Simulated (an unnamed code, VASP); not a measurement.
## One calculation of HfO2, two programs

File INCAR:

```
PREC     = Accurate       # precision mode
ENCUT    = 520            # plane-wave cutoff, eV
EDIFF    = 1E-6           # SCF threshold, eV
ISMEAR   = 0              # smearing method
SIGMA    = 0.1            # smearing width, eV
LREAL    = False          # projectors in reciprocal space
LASPH    = True           # aspherical terms in the spheres
NELM     = 120            # most SCF steps
ALGO     = Normal         # electronic algorithm
ISIF     = 2              # what is computed and relaxed
LWAVE    = False          # write WAVECAR
LCHARG   = False          # write CHGCAR
LDIPOL   = True         
IDIPOL   = 3            
DIPOL    = 0.5 0.5 0.500
GGA      = PE             # functional
IVDW     = 12             # dispersion correction
NBANDS   = 18             # bands
GGA_COMPAT= False        
NELMDL   = -8
```

KPOINTS

```
regular mesh
0
Gamma
  6 6 1
```

File POSCAR:

```
HfO2
1.0
    3.2425800000      0.0000000000      0.0000000000
   -1.6212900000      2.8081566538      0.0000000000
    0.0000000000      0.0000000000     32.0000000000
Hf O
1 2
Direct
    0.0000000000      0.0000000000      0.5000000000
    0.3333333333      0.6666666667      0.5429723452
    0.6666666667      0.3333333333      0.4570276548
```

Input for the unnamed code:

```yaml
crystal:
  lattice:
    - [3.24258, 0.0, 0.0]
    - [-1.62129, 2.8081566538, 0.0]
    - [0.0, 0.0, 32.0]
  atoms:
    - { symbol: Hf, position: [0.0, 0.0, 0.5] }
    - { symbol: O, position: [0.3333333333, 0.6666666667, 0.5429723452] }
    - { symbol: O, position: [0.6666666667, 0.3333333333, 0.4570276548] }
  periodic: [true, true, false]
basis:
  ecutwfc: 420
kpoints:
  mp_grid: { grid: [6, 6, 1] }
hamiltonian:
  xc: pbe
  pseudopotentials: { kind: paw, paw: { folder: soft_1 } }
  dispersion: d3bj
scf:
  occupations: { method: gaussian, width: 0.1 }
output:
  forces: true
  stress: true
  eigenvalues: true
```

Alike in both runs: task single point; functional PBE; dispersion D3(BJ); k mesh 6 × 6 × 1; occupations gaussian, width 0.1 eV; no spin polarisation.

|  | VASP | unnamed code |
| --- | --- | --- |
| version | VASP 6.6.1 | unnamed code |
| potentials or method | VASP PAW PBE potentials, release 64 (Hf_pv, O), cutoff 520 eV | scalar-relativistic, plane waves, PAW |
| valence electrons in the cell | 22 | 38 |

```csv
,VASP,unnamed code,unnamed code less VASP
gap on the k mesh at the Fermi level (eV),2.47,2.47,-0.004
least direct gap on the mesh (eV),2.89,2.89,+0.005
rms of the force components (eV/Å),2.499,2.443,-0.0560
```

Atom by atom the forces differ by 0.056 eV/Å (rms over components). VASP's potentials hold 22 valence electrons a cell and the unnamed code's 38, so a difference there can come from the potentials and not from the codes.

Neither program's run includes spin-orbit coupling.

Run times:

|  | unnamed code | VASP |
| --- | --- | --- |
| wall time | 7.1 s | not given |
| run on | 1 thread | 1 core |
| processor | Arm Neoverse N1 | Intel Xeon 6975P-C (Granite Rapids) |
| launch command | `dft run input.yaml --threads 1 --pin off --max-ram 3072MiB --backend cpu --events-out ev --progress --plain --runs-dir out` | `mpirun -np 1 vasp_std > vasp.out` |

Each time is that of a single run on a host shared with other jobs, which can slow it. A run may also have computed things that aren't shown. The unnamed code was a development build. These times show the scale of the cost.
